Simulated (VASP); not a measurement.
Wanted: the native input for a VASP 6.6.1 run.

* Task: single point
* Functional: r2SCAN
* Dispersion: rVV10
* Potentials or basis: VASP PAW PBE potentials, release 64 (S, Mo_sv)
* Cutoff: 440 eV
* k mesh: 12 × 12 × 1
* Occupations: gaussian, width 0.04 eV
* Spin: no spin polarisation
* Dipole correction: yes
* Further INCAR settings: ALGO = Normal; EDIFF = 1e-06; NBANDS = 20

The system is MoS2, a slab with vacuum.

```
S Mo
1.0
     3.17542    0.00000    0.00000
    -1.58771    2.75000    0.00000
     0.00000    0.00000   21.32000
S Mo
2 1
Cartesian
  1.5877 0.9167 7.3519
  1.5877 0.9167 10.4628
  0.0000 1.8333 8.9066
```

These files were run (other wordings do the same):

POSCAR

```
MoS2
1.0
    3.1754228822      0.0000000000      0.0000000000
   -1.5877114411      2.7499968837      0.0000000000
    0.0000000000      0.0000000000     21.3200000000
S Mo
2 1
Direct
    0.6666666667      0.3333333333      0.3448354773
    0.6666666667      0.3333333333      0.4907494859
    0.3333333333      0.6666666667      0.4177593614
```

INCAR.step1

```
PREC = Accurate
ENCUT = 440
ISMEAR = 0
SIGMA = 0.04
LREAL = False
LASPH = True
NELM = 120
LDIPOL = True
IDIPOL = 3
DIPOL = 0.5 0.5 0.418
NBANDS = 20
GGA = PE
ALGO = Normal
EDIFF = 1E-5
LWAVE = True
LCHARG = False
GGA_COMPAT = False
NELMDL = -8
```

INCAR.step2

```
PREC = Accurate
ENCUT = 440
EDIFF = 1E-6
ISMEAR = 0
SIGMA = 0.04
LREAL = False
LASPH = True
NELM = 120
ALGO = Normal
ISIF = 2
LWAVE = False
LCHARG = False
LDIPOL = True
IDIPOL = 3
DIPOL = 0.5 0.5 0.418
METAGGA = R2SCAN
LMIXTAU = True
LUSE_VDW = True
IVDW_NL = 2
BPARAM = 11.95
CPARAM = 0.0093
NBANDS = 20
ISTART = 1
GGA_COMPAT = False
```

KPOINTS

```
regular mesh
0
Gamma
  12 12 1
```

Potentials or basis: VASP PAW PBE potentials, release 64 (S, Mo_sv).

Run with:

```bash
$ cat potpaw_PBE.64/S/POTCAR potpaw_PBE.64/Mo_sv/POTCAR > POTCAR
$ cp INCAR.step1 INCAR
$ mpirun -np 1 vasp_std > vasp.out
$ cp INCAR.step2 INCAR
$ mpirun -np 1 vasp_std > vasp.out
```

It gave:

| Property | Result |
| --- | --- |
| Largest force | 0.022 eV/Å |
| Band gap on the k mesh | 1.76 eV (least direct gap 1.81 eV) |

Caveat: the PAW data sets were made with another functional, which shifts forces and pressure a little.

Run time: 9 min on 1 thread of Intel Xeon 8481C, on a shared host, peak memory 0.63 GiB.
